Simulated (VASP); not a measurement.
# ZrMo2C3 (P-6m2) in VASP: single point with PBE

Aim: the single point of ZrMo2C3 with PBE.

All numbers are computed with VASP 6.6.1; they aren't measurements. Logs are shortened: lines on timing, memory, paths and dates and some standing lists are left out, and cuts for length are marked.

### Step 1. The cell of the first run

The structure is hexagonal, space group P-6m2 (No. 187). The conventional cell has a = 3.009 Å, b = 3.009 Å, c = 8.644 Å, α = 90.00°, β = 90.00°, γ = 120.00°. Zr (site symmetry -6m2) has 6 C at 2.37 Å and 2 Mo at 2.92 Å and 6 Zr at 3.01 Å within 3.1 Å. Within 3.1 Å of Mo (site symmetry 3m) lie 6 C at 2.17 to 2.23 Å and 7 Mo at 2.81 to 3.01 Å and 1 Zr at 2.92 Å. C (site symmetry 3m) has 3 Mo at 2.17 Å and 3 Zr at 2.37 Å and 7 C at 2.71 to 3.01 Å within 3.1 Å. Within 3.1 Å of C (site symmetry -6m2) lie 6 Mo at 2.23 Å and 8 C at 2.71 to 3.01 Å.

### Step 2. Single point, PBE

File INCAR:

```
SYSTEM = ZrMo2C3
  ALGO = Normal
  EDIFF = 1E-6
  ENCUT = 600
  GGA = PE
  GGA_COMPAT = .FALSE.
  ISIF = 2
  ISMEAR = 0
  LASPH = .TRUE.
  LCHARG = .FALSE.
  LREAL = .FALSE.
  LWAVE = .FALSE.
  NBANDS = 35
  NELM = 120
  PREC = Accurate
  SIGMA = 0.2
```

File KPOINTS:

```
k-points
0
G
  6 6 2
  0 0 0
```

File POSCAR:

```
ZrMo2C3
1.0
    3.0087762412      0.0000000000      0.0000000000
   -1.5043881206      2.6056766592      0.0000000000
    0.0000000000      0.0000000000      8.6444961120
Zr Mo C
1 2 3
Direct
    0.0000000000      0.0000000000      0.0000000000
    0.0000000000      0.0000000000      0.6624378412
    0.0000000000      0.0000000000      0.3375621588
    0.3333333333      0.6666666667      0.8133822473
    0.3333333333      0.6666666667      0.1866177527
    0.3333333333      0.6666666667      0.5000000000
```

Potentials or basis: VASP PAW PBE potentials, release 64 (Zr_sv, Mo_sv, C).

On the command line:

```sh
> cat potpaw_PBE.64/Zr_sv/POTCAR potpaw_PBE.64/Mo_sv/POTCAR potpaw_PBE.64/C/POTCAR > POTCAR
> mpirun -np 1 vasp_std > vasp.out
```

OUTCAR:

```text
SYSTEM = ZrMo2C3
   EDIFF = 1E-6
   ENCUT = 600
   GGA = PE
   ISIF = 2
   ISMEAR = 0
   LASPH = .TRUE.
   LREAL = .FALSE.
   NELM = 120
   PREC = Accurate

 ion  position               nearest neighbor table
   1  0.000  0.000  0.000-   4 2.37   5 2.37   4 2.37   5 2.37   4 2.37   5 2.37   2 2.92   3 2.92

   2  0.000  0.000  0.662-   4 2.17   4 2.17   4 2.17   6 2.23   6 2.23   6 2.23   3 2.81   1 2.92

   3  0.000  0.000  0.338-   5 2.17   5 2.17   5 2.17   6 2.23   6 2.23   6 2.23   2 2.81   1 2.92

   4  0.333  0.667  0.813-   2 2.17   2 2.17   2 2.17   1 2.37   1 2.37   1 2.37
   5  0.333  0.667  0.187-   3 2.17   3 2.17   3 2.17   1 2.37   1 2.37   1 2.37
   6  0.333  0.667  0.500-   2 2.23   3 2.23   2 2.23   3 2.23   2 2.23   3 2.23

  LATTYP: Found a hexagonal cell.
 ALAT       =     3.0087762412
 C/A-ratio  =     2.8730937162

  Lattice vectors:

 A1 = (   3.0087762412,   0.0000000000,   0.0000000000)
 A2 = (  -1.5043881206,   2.6056766592,   0.0000000000)
 A3 = (   0.0000000000,   0.0000000000,   8.6444961120)

Analysis of symmetry for initial positions (statically):
=====================================================================
 Subroutine PRICEL returns:
 Original cell was already a primitive cell.

 Routine SETGRP: Setting up the symmetry group for a
 hexagonal supercell.

 Subroutine GETGRP returns: Found 12 space group operations
 (whereof 12 operations were pure point group operations)
 out of a pool of 24 trial point group operations.

The static configuration has the point symmetry D_3h.

Analysis of symmetry for dynamics (positions and initial velocities):
=====================================================================
 Subroutine PRICEL returns:
 Original cell was already a primitive cell.

 Routine SETGRP: Setting up the symmetry group for a
 hexagonal supercell.

 Subroutine GETGRP returns: Found 12 space group operations
 (whereof 12 operations were pure point group operations)
 out of a pool of 24 trial point group operations.

The dynamic configuration has the point symmetry D_3h.

 Subroutine INISYM returns: Found 12 space group operations
 (whereof 12 operations are pure point group operations),
 and found     1 'primitive' translations

----------------------------------------------------------------------------------------

                                     Primitive cell

  volume of cell :      67.7720

  direct lattice vectors                    reciprocal lattice vectors
     3.008776241  0.000000000  0.000000000     0.332361040  0.191888736  0.000000000
    -1.504388121  2.605676659  0.000000000     0.000000000  0.383777472  0.000000000
     0.000000000  0.000000000  8.644496112     0.000000000  0.000000000  0.115680543

  length of vectors
     3.008776241  3.008776241  8.644496112     0.383777472  0.383777472  0.115680543

  position of ions in fractional coordinates (direct lattice)
     0.000000000  0.000000000  0.000000000
     0.000000000  0.000000000  0.662437841
     0.000000000  0.000000000  0.337562159
     0.333333333  0.666666667  0.813382247
     0.333333333  0.666666667  0.186617753
     0.333333333  0.666666667  0.500000000

  ion indices of the primitive-cell ions
   primitive index   ion index
                 1           1
                 2           2
                 3           3
                 4           4
                 5           5
                 6           6

----------------------------------------------------------------------------------------

 KPOINTS: k-points

Automatic generation of k-mesh.
 Grid dimensions read from file:
 generate k-points for:    6    6    2

 Generating k-lattice:

  Cartesian coordinates                     Fractional coordinates (reciprocal lattice)
     0.055393507  0.031981456  0.000000000     0.166666667  0.000000000  0.000000000
     0.000000000  0.063962912  0.000000000     0.000000000  0.166666667  0.000000000
     0.000000000  0.000000000  0.057840271     0.000000000  0.000000000  0.500000000

  Length of vectors
     0.063962912  0.063962912  0.057840271

  Shift w.r.t. Gamma in fractional coordinates (k-lattice)
     0.000000000  0.000000000  0.000000000

 Subroutine IBZKPT returns following result:
 ===========================================

 Found     14 irreducible k-points:

 Following reciprocal coordinates:
            Coordinates               Weight
  0.000000  0.000000  0.000000      1.000000
  0.166667  0.000000  0.000000      6.000000
  0.333333  0.000000  0.000000      6.000000
  0.500000  0.000000  0.000000      3.000000
  0.166667  0.166667  0.000000      6.000000
  0.333333  0.166667  0.000000     12.000000
  0.333333  0.333333  0.000000      2.000000
  0.000000  0.000000  0.500000      1.000000
  0.166667  0.000000  0.500000      6.000000
  0.333333  0.000000  0.500000      6.000000
  0.500000  0.000000  0.500000      3.000000
  0.166667  0.166667  0.500000      6.000000
  0.333333  0.166667  0.500000     12.000000
  0.333333  0.333333  0.500000      2.000000
   k-points           NKPTS =     14   k-points in BZ     NKDIM =     14   number of bands    NBANDS=     35
   number of dos      NEDOS =    301   number of ions     NIONS =      6
   total plane-waves  NPLWV =  40320
   dimension x,y,z NGX =    24 NGY =   24 NGZ =   70
   dimension x,y,z NGXF=    48 NGYF=   48 NGZF=  140
   ions per type =               1   2   3
   NGX,Y,Z   is equivalent  to a cutoff of  13.26, 13.26, 13.46 a.u.
   NGXF,Y,Z  is equivalent  to a cutoff of  26.52, 26.52, 26.92 a.u.
 SYSTEM =  ZrMo2C3
   PREC   = accura    normal or accurate (medium, high low for compatibility)
   ISTART =      0    job   : 0-new  1-cont  2-samecut
   ICHARG =      2    charge: 1-file 2-atom 10-const
   ISPIN  =      1    spin polarized calculation?
   LNONCOLLINEAR =      F non collinear calculations
   LSORBIT =      F    spin-orbit coupling
   LASPH  =      T    aspherical Exc in radial PAW
   ENCUT  =  600.0 eV  44.10 Ry    6.64 a.u.   6.01  6.01 17.27*2*pi/ulx,y,z
   NELM   =    120;   NELMIN=  2; NELMDL= -5     # of ELM steps
   EDIFF  = 0.1E-05   stopping-criterion for ELM
   LREAL  =      F    real-space projection
   EDIFFG = 0.1E-04   stopping-criterion for IOM
   NSW    =      0    number of steps for IOM
   IBRION =     -1    ionic relax: 0-MD 1-quasi-New 2-CG
   NFREE  =      0    steps in history (QN), initial steepest desc. (CG)
   ISIF   =      2    stress and relaxation
   ISYM   =      2    0-nonsym 1-usesym 2-fastsym
   POTIM  = 0.5000    time-step for ionic-motion
   TEBEG  =    0.0;   TEEND  =   0.0 temperature during run
   PSTRESS=    0.0 pullay stress
   NELECT =      52.0000    total number of electrons
   NUPDOWN=      -1.0000    fix difference up-down
   EMIN   =  10.00;   EMAX   =-10.00  energy-range for DOS
   EFERMI =   0.00;   METHOD = LEGACY
   ISMEAR =     0;   SIGMA  =   0.20  broadening in eV -4-tet -1-fermi 0-gaus
   EFERMI_NEDOS =   21; number of points for ismear=-14 and -15
   IALGO  =     38    algorithm
   IMIX   =      4    mixing-type and parameters
     AMIX     =   0.40;   BMIX     =  1.00
     AMIX_MAG =   1.60;   BMIX_MAG =  1.00
  volume/ion in A,a.u.               =      11.30        76.22
  Fermi-wavevector in a.u.,A,eV,Ry     =   1.498739  2.832205 30.561646  2.246218
  Thomas-Fermi vector in A             =   2.610459
   LORBIT       =      0    0 simple, 1 ext, 2 COOP (PROOUT), +10 PAW based schemes
   GGA     = PE    functional components
   LHFCALC =     F    Hartree Fock is set to
   AEXX    =    0.0000 exact exchange contribution
   IVDW    =     0    specifies the selected vdW correction
   LEPSILON=     F    determine dielectric tensor
   LRPA    =     F    only Hartree local field effects (RPA)
 non-spin polarized calculation
 Gauss-broadening in eV      SIGMA  =   0.20
  energy-cutoff  :      600.00
  volume of cell :       67.77
 maximum number of plane-waves:      2304
   NGX = 13   NGY = 13   NGZ = 35

 number of electron      51.9999998 magnetization

 Free energy of the ion-electron system (eV)
  ---------------------------------------------------
  ext. energy  EPLUGINS =         0.00000000
  ---------------------------------------------------
  free energy    TOTEN  =       -58.49821822 eV

  energy without entropy =      -58.43922920  energy(sigma->0) =      -58.46872371

 E-fermi :  10.7232     XC(G=0): -12.9869

 val. band max:       10.7063106199   @ k =   0.5000   0.0000   0.0000
 cond. band min:      10.7244908616   @ k =   0.1667   0.0000   0.0000
 fundamental gap:      0.0181802417
 Fermi energy:        10.7231955423

 k-point     1 :       0.0000    0.0000    0.0000
  band No.  band energies     occupation
      1     -50.0771      2.00000
      2     -50.0338      2.00000
      3     -37.4076      2.00000
      4     -24.3803      2.00000
      5     -23.9746      2.00000
      6     -23.8922      2.00000
[... 27 lines left out ...]
     34      15.6650      0.00000
     35      15.6651      0.00000

 k-point     2 :       0.1667    0.0000    0.0000
  band No.  band energies     occupation
      1     -50.0581      2.00000
      2     -50.0152      2.00000
      3     -37.3558      2.00000
      4     -24.3479      2.00000
      5     -24.0557      2.00000
      6     -24.0104      2.00000
[... 27 lines left out ...]
     34      15.6242      0.00000
     35      15.8631      0.00000

 k-point     3 :       0.3333    0.0000    0.0000
  band No.  band energies     occupation
      1     -50.0198      2.00000
      2     -49.9778      2.00000
      3     -37.2501      2.00000
      4     -24.3726      2.00000
      5     -24.3127      2.00000
      6     -24.2822      2.00000
[... 27 lines left out ...]
     34      15.7191      0.00000
     35      16.8170      0.00000

 k-point     4 :       0.5000    0.0000    0.0000
  band No.  band energies     occupation
      1     -50.0006      2.00000
      2     -49.9589      2.00000
      3     -37.1963      2.00000
      4     -24.5259      2.00000
      5     -24.4601      2.00000
      6     -24.2494      2.00000
[... 27 lines left out ...]
     34      17.0005      0.00000
     35      17.0626      0.00000

 k-point     5 :       0.1667    0.1667    0.0000
  band No.  band energies     occupation
      1     -50.0294      2.00000
      2     -49.9872      2.00000
      3     -37.2768      2.00000
      4     -24.2998      2.00000
      5     -24.2634      2.00000
      6     -24.2091      2.00000
[... 258 lines left out ...]
 k-point    12 :       0.1667    0.1667    0.5000
  band No.  band energies     occupation
      1     -50.0294      2.00000
      2     -49.9872      2.00000
      3     -37.2768      2.00000
      4     -24.3058      2.00000
      5     -24.2636      2.00000
      6     -24.2091      2.00000
[... 27 lines left out ...]
     34      15.8877      0.00000
     35      16.2684      0.00000

 k-point    13 :       0.3333    0.1667    0.5000
  band No.  band energies     occupation
      1     -50.0006      2.00000
      2     -49.9590      2.00000
      3     -37.1964      2.00000
      4     -24.4469      2.00000
      5     -24.3844      2.00000
      6     -24.2552      2.00000
[... 27 lines left out ...]
     34      16.1940      0.00000
     35      16.5602      0.00000

 k-point    14 :       0.3333    0.3333    0.5000
  band No.  band energies     occupation
      1     -49.9910      2.00000
      2     -49.9495      2.00000
      3     -37.1695      2.00000
      4     -24.3639      2.00000
      5     -24.3058      2.00000
      6     -24.3041      2.00000
[... 27 lines left out ...]
     34      16.3584      0.00000
     35      16.3725      0.00000

------------------------ aborting loop because EDIFF is reached ----------------------------------------

  FORCE on cell =-STRESS in cart. coord.  units (eV):
  Direction    XX          YY          ZZ          XY          YZ          ZX
  --------------------------------------------------------------------------------------
  -------------------------------------------------------------------------------------
  Total        0.0297075      0.0297075      0.0477543      0.0000000     -0.0000000      0.0000000
  in kB        0.7023072      0.7023072      1.1289458      0.0000000     -0.0000000      0.0000000
  external PRESSURE =       0.8445200 kB  Pullay stress =       0.0000000 kB

 VOLUME and BASIS-vectors are now :
 -----------------------------------------------------------------------------
  energy-cutoff  :      600.00
  volume of cell :       67.77
      direct lattice vectors                 reciprocal lattice vectors
     3.008776241  0.000000000  0.000000000     0.332361040  0.191888736  0.000000000
    -1.504388121  2.605676659  0.000000000     0.000000000  0.383777472  0.000000000
     0.000000000  0.000000000  8.644496112     0.000000000  0.000000000  0.115680543

 POSITION                                       TOTAL-FORCE (eV/Angst)
 -----------------------------------------------------------------------------------
      0.00000      0.00000      0.00000         0.000000     -0.000000      0.000000
      0.00000      0.00000      5.72644         0.000000      0.000000     -0.000469
      0.00000      0.00000      2.91805         0.000000      0.000000      0.000469
     -0.00000      1.73712      7.03128        -0.000000      0.000000      0.008197
     -0.00000      1.73712      1.61322        -0.000000      0.000000     -0.008197
     -0.00000      1.73712      4.32225        -0.000000      0.000000      0.000000
 -----------------------------------------------------------------------------------
    total drift:                                0.000000     -0.000000      0.000000

  FREE ENERGIE OF THE ION-ELECTRON SYSTEM (eV)
  ---------------------------------------------------
  free  energy   TOTEN  =       -58.4982182191 eV

  energy  without entropy=      -58.4392291981  energy(sigma->0) =      -58.46872371
```

Run time: 33 s. Hardware: 1 thread of Intel Xeon 8481C, shared host; peak memory 0.21 GiB.

Results:

| Quantity | Value |
| --- | --- |
| Free energy | -58.4982 eV |
| Pressure | 0.1 GPa |
| Largest force | 0.008 eV/Å |
| Band gap on the k mesh | zero (bands 26 and 27 overlap by 0.78 eV) |

Forces on the atoms (eV/Å):
```
Zr   0.000  0.000  0.000
Mo   0.000  0.000  0.000
Mo   0.000  0.000  0.000
C    0.000  0.000  0.008
C    0.000  0.000 -0.008
C    0.000  0.000  0.000
```

Levels at points of the mesh, in eV from the Fermi level:
```
           k point  band 24  band 25  band 26  band 27  band 28  band 29
(0.00, 0.00, 0.00)    -1.57     0.59     0.59     0.91     0.91     1.09
(0.50, 0.00, 0.00)    -2.07    -0.02     0.44     1.02     2.75     3.13
(0.00, 0.00, 0.50)    -1.56     0.50     0.50     1.11     1.20     1.51
(0.50, 0.00, 0.50)    -0.92    -0.85    -0.64     1.33     2.80     2.86
```

Caveat: the k points lie up to 0.40 Å⁻¹ apart, too coarse for converged energies and pressures of a metal.
